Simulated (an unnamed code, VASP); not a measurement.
## TlIn: VASP beside the unnamed code

```
CELL_PARAMETERS angstrom
0.00000 3.24998 3.24998
3.24998 0.00000 3.24998
3.24998 3.24998 0.00000
ATOMIC_POSITIONS crystal
Tl 0.25000 0.25000 0.25000
In 0.00000 0.00000 0.00000
```

Alike in both runs: task single point; functional LDA; k mesh 5 × 5 × 5; no spin polarisation.

|  | VASP | unnamed code |
| --- | --- | --- |
| version | VASP 6.6.1 | unnamed code |
| potentials or method | VASP PAW LDA potentials, release 64 (Tl_d, In_d), cutoff 500 eV | PAW plane waves |
| occupations | fermi-dirac, width 0.1 eV | fermi-dirac |
| valence electrons in the cell | 26 | 26 |

VASP gave:

- gap on the k mesh at the Fermi level (eV): none
- pressure (GPa): 1.3

Estimate the unnamed code's values.

gap on the k mesh at the Fermi level (eV): none; pressure (GPa): 1.2.

LDA's correlation is that of Perdew and Zunger in VASP and of Perdew and Wang (1992) in the unnamed code. A gap of «none» marks a metal or a gap that the smearing closes.

Neither program's run includes spin-orbit coupling.

Run times:

- unnamed code: 3.6 s of wall time on 1 thread of an Arm Neoverse V1, started by `dft run input.yaml --threads 1 --pin off --max-ram 2560MiB --backend cpu --events-out ev --progress --plain --runs-dir out`.

Each run was timed once on a shared host, so it is rough. A run may also have computed things that aren't shown. The unnamed code was a development build.
